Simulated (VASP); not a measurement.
# GaSi2S2 (P6/mmm) in VASP: relaxation of cell and atoms with PBE

Aim: the relaxation of cell and atoms of GaSi2S2 with PBE.

All numbers are computed with VASP 6.6.1; they aren't measurements. Logs are shortened: lines on timing, memory, paths and dates and some standing lists are left out, and cuts for length are marked.

### Step 1. The cell of the first run

It takes space group P6/mmm (No. 191, hexagonal). Conventional cell: a = 3.814 Å, b = 3.814 Å, c = 8.417 Å, α = 90.00°, β = 90.00°, γ = 120.00°. Ga (site symmetry 6/mmm) has 6 S at 2.20 Å and 2 Si at 2.67 Å within 2.9 Å. Si (site symmetry 6mm) has 1 Ga at 2.67 Å and 1 Si at 3.07 Å and 6 S at 3.46 Å within 3.5 Å. S (site symmetry -6m2) has 3 Ga at 2.20 Å and 3 S at 2.20 Å within 2.9 Å.

The cell was generated, and may not be a known phase.

### Step 2. Relaxation of cell and atoms, PBE

The input, INCAR:

```
PREC = Accurate ; ENCUT = 500
EDIFF = 1E-7 ; ISMEAR = 0
SIGMA = 0.2 ; LREAL = F
LASPH = T ; NELM = 120
ALGO = Normal ; ISIF = 3
LWAVE = F ; LCHARG = F
GGA = PE ; IBRION = 2
NSW = 36 ; EDIFFG = -0.08
GGA_COMPAT = F ; NELMIN = 4
```

The input, KPOINTS:

```
regular mesh
0
Gamma
  5 5 2
```

The input, POSCAR:

```
GaSi2S2
1.0
    3.8144156100      0.0000000000      0.0000000000
   -1.9072078000      3.3033808200      0.0000000000
    0.0000000000      0.0000000000      8.4171161700
Ga Si S
1 2 2
Direct
    0.0000000000      0.0000000000      0.5000000000
    0.0000000000      0.0000000000      0.8176964300
    0.0000000000      0.0000000000      0.1823035700
    0.3333333300      0.6666666700      0.5000000000
    0.6666666700      0.3333333300      0.5000000000
```

Potentials or basis: VASP PAW PBE potentials, release 64 (Ga_d, Si, S).

Run with:

```console
cat potpaw_PBE.64/Ga_d/POTCAR potpaw_PBE.64/Si/POTCAR potpaw_PBE.64/S/POTCAR > POTCAR
mpirun -np 1 vasp_std > vasp.out
```

OUTCAR:

```text
PREC = Accurate
   ENCUT = 500
   EDIFF = 1E-7
   ISMEAR = 0
   LREAL = F
   LASPH = T
   NELM = 120
   ISIF = 3
   GGA = PE
   IBRION = 2
   NSW = 36
   EDIFFG = -0.08
   NELMIN = 4

 ion  position               nearest neighbor table
   1  0.000  0.000  0.500-   4 2.20   5 2.20   4 2.20   5 2.20   5 2.20   4 2.20   2 2.67   3 2.67

   2  0.000  0.000  0.818-   1 2.67   3 3.07
   3  0.000  0.000  0.182-   1 2.67   2 3.07
   4  0.333  0.667  0.500-   1 2.20   5 2.20   5 2.20   1 2.20   1 2.20   5 2.20
   5  0.667  0.333  0.500-   1 2.20   4 2.20   4 2.20   1 2.20   1 2.20   4 2.20

  LATTYP: Found a hexagonal cell.
 ALAT       =     3.8144156100
 C/A-ratio  =     2.2066594285

  Lattice vectors:

 A1 = (   3.8144156100,   0.0000000000,   0.0000000000)
 A2 = (  -1.9072078000,   3.3033808200,   0.0000000000)
 A3 = (   0.0000000000,   0.0000000000,   8.4171161700)

Analysis of symmetry for initial positions (statically):
=====================================================================
 Subroutine PRICEL returns:
 Original cell was already a primitive cell.

 Routine SETGRP: Setting up the symmetry group for a
 hexagonal supercell.

 Subroutine GETGRP returns: Found 24 space group operations
 (whereof 24 operations were pure point group operations)
 out of a pool of 24 trial point group operations.

The static configuration has the point symmetry D_6h.

Analysis of symmetry for dynamics (positions and initial velocities):
=====================================================================
 Subroutine PRICEL returns:
 Original cell was already a primitive cell.

 Routine SETGRP: Setting up the symmetry group for a
 hexagonal supercell.

 Subroutine GETGRP returns: Found 24 space group operations
 (whereof 24 operations were pure point group operations)
 out of a pool of 24 trial point group operations.

The dynamic configuration has the point symmetry D_6h.

 Subroutine INISYM returns: Found 24 space group operations
 (whereof 24 operations are pure point group operations),
 and found     1 'primitive' translations

----------------------------------------------------------------------------------------

                                     Primitive cell

  volume of cell :     106.0596

  direct lattice vectors                    reciprocal lattice vectors
     3.814415610  0.000000000  0.000000000     0.262163357  0.151360084  0.000000000
    -1.907207800  3.303380820  0.000000000     0.000000000  0.302720169  0.000000000
     0.000000000  0.000000000  8.417116170     0.000000000  0.000000000  0.118805536

  length of vectors
     3.814415610  3.814415608  8.417116170     0.302720169  0.302720169  0.118805536

  position of ions in fractional coordinates (direct lattice)
     0.000000000  0.000000000  0.500000000
     0.000000000  0.000000000  0.817696430
     0.000000000  0.000000000  0.182303570
     0.333333330  0.666666670  0.500000000
     0.666666670  0.333333330  0.500000000

  ion indices of the primitive-cell ions
   primitive index   ion index
                 1           1
                 2           2
                 3           3
                 4           4
                 5           5

----------------------------------------------------------------------------------------

 KPOINTS: regular mesh

Automatic generation of k-mesh.
 Grid dimensions read from file:
 generate k-points for:    5    5    2

 Generating k-lattice:

  Cartesian coordinates                     Fractional coordinates (reciprocal lattice)
     0.052432671  0.030272017  0.000000000     0.200000000  0.000000000  0.000000000
     0.000000000  0.060544034  0.000000000     0.000000000  0.200000000  0.000000000
     0.000000000  0.000000000  0.059402768     0.000000000  0.000000000  0.500000000

  Length of vectors
     0.060544034  0.060544034  0.059402768

  Shift w.r.t. Gamma in fractional coordinates (k-lattice)
     0.000000000  0.000000000  0.000000000

 Subroutine IBZKPT returns following result:
 ===========================================

 Found     10 irreducible k-points:

 Following reciprocal coordinates:
            Coordinates               Weight
  0.000000  0.000000  0.000000      1.000000
  0.200000  0.000000  0.000000      6.000000
  0.400000  0.000000  0.000000      6.000000
  0.200000  0.200000  0.000000      6.000000
  0.400000  0.200000  0.000000      6.000000
  0.000000  0.000000  0.500000      1.000000
  0.200000  0.000000  0.500000      6.000000
  0.400000  0.000000  0.500000      6.000000
  0.200000  0.200000  0.500000      6.000000
  0.400000  0.200000  0.500000      6.000000
   k-points           NKPTS =     10   k-points in BZ     NKDIM =     10   number of bands    NBANDS=     20
   number of dos      NEDOS =    301   number of ions     NIONS =      5
   total plane-waves  NPLWV =  50176
   dimension x,y,z NGX =    28 NGY =   28 NGZ =   64
   dimension x,y,z NGXF=    56 NGYF=   56 NGZF=  128
   ions per type =               1   2   2
   NGX,Y,Z   is equivalent  to a cutoff of  12.20, 12.20, 12.64 a.u.
   NGXF,Y,Z  is equivalent  to a cutoff of  24.41, 24.41, 25.28 a.u.
 SYSTEM =  unknown system
   PREC   = accura    normal or accurate (medium, high low for compatibility)
   ISTART =      0    job   : 0-new  1-cont  2-samecut
   ICHARG =      2    charge: 1-file 2-atom 10-const
   ISPIN  =      1    spin polarized calculation?
   LNONCOLLINEAR =      F non collinear calculations
   LSORBIT =      F    spin-orbit coupling
   LASPH  =      T    aspherical Exc in radial PAW
   ENCUT  =  500.0 eV  36.75 Ry    6.06 a.u.   6.95  6.95 15.35*2*pi/ulx,y,z
   NELM   =    120;   NELMIN=  4; NELMDL= -5     # of ELM steps
   EDIFF  = 0.1E-06   stopping-criterion for ELM
   LREAL  =      F    real-space projection
   EDIFFG = -.8E-01   stopping-criterion for IOM
   NSW    =     36    number of steps for IOM
   IBRION =      2    ionic relax: 0-MD 1-quasi-New 2-CG
   NFREE  =      1    steps in history (QN), initial steepest desc. (CG)
   ISIF   =      3    stress and relaxation
   ISYM   =      2    0-nonsym 1-usesym 2-fastsym
   POTIM  = 0.5000    time-step for ionic-motion
   TEBEG  =    0.0;   TEEND  =   0.0 temperature during run
   PSTRESS=    0.0 pullay stress
   NELECT =      33.0000    total number of electrons
   NUPDOWN=      -1.0000    fix difference up-down
   EMIN   =  10.00;   EMAX   =-10.00  energy-range for DOS
   EFERMI =   0.00;   METHOD = LEGACY
   ISMEAR =     0;   SIGMA  =   0.20  broadening in eV -4-tet -1-fermi 0-gaus
   EFERMI_NEDOS =   21; number of points for ismear=-14 and -15
   IALGO  =     38    algorithm
   IMIX   =      4    mixing-type and parameters
     AMIX     =   0.40;   BMIX     =  1.00
     AMIX_MAG =   1.60;   BMIX_MAG =  1.00
  volume/ion in A,a.u.               =      21.21       143.15
  Fermi-wavevector in a.u.,A,eV,Ry     =   1.109335  2.096340 16.743666  1.230625
  Thomas-Fermi vector in A             =   2.245874
   LORBIT       =      0    0 simple, 1 ext, 2 COOP (PROOUT), +10 PAW based schemes
   GGA     = PE    functional components
   LHFCALC =     F    Hartree Fock is set to
   AEXX    =    0.0000 exact exchange contribution
   IVDW    =     0    specifies the selected vdW correction
   LEPSILON=     F    determine dielectric tensor
   LRPA    =     F    only Hartree local field effects (RPA)
 conjugate gradient relaxation of ions
 non-spin polarized calculation
 Gauss-broadening in eV      SIGMA  =   0.20
  energy-cutoff  :      500.00
  volume of cell :      106.06
 maximum number of plane-waves:      2712
 NGX is ok and might be reduce to    28

--------------------------------------- Ionic step        1  -------------------------------------------

 number of electron      33.0000000 magnetization

 Free energy of the ion-electron system (eV)
  ---------------------------------------------------
  ext. energy  EPLUGINS =         0.00000000
  ---------------------------------------------------
  free energy    TOTEN  =       -11.94024952 eV

  energy without entropy =      -11.86881278  energy(sigma->0) =      -11.90453115

 E-fermi :   5.0489     XC(G=0):  -9.4095

 val. band max:        4.9896127649   @ k =   0.2000   0.2000   0.5000
 cond. band min:       5.1443285700   @ k =   0.4000   0.2000   0.5000
 fundamental gap:      0.1547158052
 Fermi energy:         5.0489103391

 k-point     1 :       0.0000    0.0000    0.0000
  band No.  band energies     occupation
      1     -14.9686      2.00000
      2     -11.3015      2.00000
      3     -11.3015      2.00000
      4     -10.6802      2.00000
      5     -10.6802      2.00000
      6     -10.4205      2.00000
[... 12 lines left out ...]
     19       7.7742      0.00000
[... 316 lines left out ...]
  FREE ENERGIE OF THE ION-ELECTRON SYSTEM (eV)
  ---------------------------------------------------
  free  energy   TOTEN  =       -15.5661948087 eV

  energy  without entropy=      -15.4553130190  energy(sigma->0) =      -15.51075391

[... ionic steps 4 to 13 ...]

--------------------------------------- Ionic step       14  -------------------------------------------

 number of electron      32.9999997 magnetization

------------------------ aborting loop because EDIFF is reached ----------------------------------------

  FORCE on cell =-STRESS in cart. coord.  units (eV):
  Direction    XX          YY          ZZ          XY          YZ          ZX
  --------------------------------------------------------------------------------------
  -------------------------------------------------------------------------------------
  Total       -0.3177965     -0.3177965     -0.5083002     -0.0000000      0.0000000      0.0000000
  in kB       -3.8904748     -3.8904748     -6.2226277     -0.0000000      0.0000000      0.0000000
  external PRESSURE =      -4.6678591 kB  Pullay stress =       0.0000000 kB
[... 63 lines left out ...]
  energy  without entropy=      -16.7754990381  energy(sigma->0) =      -16.83623913

--------------------------------------- Ionic step       16  -------------------------------------------

 number of electron      32.9999985 magnetization

 Free energy of the ion-electron system (eV)
  ---------------------------------------------------
  ext. energy  EPLUGINS =         0.00000000
  ---------------------------------------------------
  free energy    TOTEN  =       -16.89807211 eV

  energy without entropy =      -16.77372654  energy(sigma->0) =      -16.83589932

 E-fermi :   2.7860     XC(G=0):  -8.5383

 val. band max:        2.7592345017   @ k =   0.2000   0.0000   0.0000
 cond. band min:       2.8285042381   @ k =   0.2000   0.2000   0.0000
 fundamental gap:      0.0692697364
 Fermi energy:         2.7860034096

 k-point     1 :       0.0000    0.0000    0.0000
  band No.  band energies     occupation
      1     -12.6402      2.00000
      2     -12.3690      2.00000
      3     -12.3690      2.00000
      4     -12.2815      2.00000
      5     -12.2815      2.00000
      6     -11.8154      2.00000
[... 12 lines left out ...]
     19       4.1809      0.00000
[... 238 lines left out ...]
  FREE ENERGIE OF THE ION-ELECTRON SYSTEM (eV)
  ---------------------------------------------------
  free  energy   TOTEN  =       -16.8980721090 eV

  energy  without entropy=      -16.7737265400  energy(sigma->0) =      -16.83589932

 reached required accuracy - stopping structural energy minimisation
```

It took 5.1 min on 1 thread of AMD EPYC (Zen 3), shared host; peak memory 0.2 GiB.

What came out:

| Property | Result |
| --- | --- |
| Free energy | -16.8981 eV |
| Relaxed volume | 25.96 Å³/atom |
| Relaxed cell | a = 4.570 Å, b = 4.570 Å, c = 7.178 Å, α = 90.00°, β = 90.00°, γ = 120.00° |
| Space group after relaxing (to 0.1 Å) | P6/mmm (No. 191) |
| Pressure after relaxing | -0.1 GPa |
| Largest force after relaxing | 0.035 eV/Å |
| Band gap on the k mesh | zero (an odd number of electrons rules out a gap without spin polarisation) |

Forces in eV/Å, atoms in the order of the input:
```
Ga   0.000  0.000  0.000
Si   0.000  0.000 -0.035
Si   0.000  0.000  0.035
S    0.000  0.000  0.000
S    0.000  0.000  0.000
```

Final structure:
```
Ga Si S
1.0
     4.56985    0.00000    0.00000
    -2.28492    3.95760    0.00000
     0.00000    0.00000    7.17793
Ga Si S
1 2 2
Direct
  0.00000 0.00000 0.50000
  0.00000 0.00000 0.84884
  0.00000 0.00000 0.15116
  0.33333 0.66667 0.50000
  0.66667 0.33333 0.50000
```

Levels at points of the mesh, in eV from the Fermi level:
```csv
k point,band 14,band 15,band 16,band 17,band 18,band 19
"(0.00, 0.00, 0.00)",-2.97,-2.09,-0.10,0.60,0.60,1.39
"(0.00, 0.00, 0.50)",-2.93,-1.46,-0.66,-0.11,0.29,0.29
```

Caveat: the k points lie up to 0.44 Å⁻¹ apart in the final cell, too coarse for converged energies and pressures of a metal; the volume moved by over 15 % at a fixed basis, so the end points are rough; an odd number of electrons without spin polarisation forces a metal; a magnetic or distorted state may lie lower; the relaxation stopped at a loose force limit of 0.08 eV/Å, so its end isn't a converged minimum.

The gap in the log of VASP goes by the Fermi energy; the results here count the filled bands.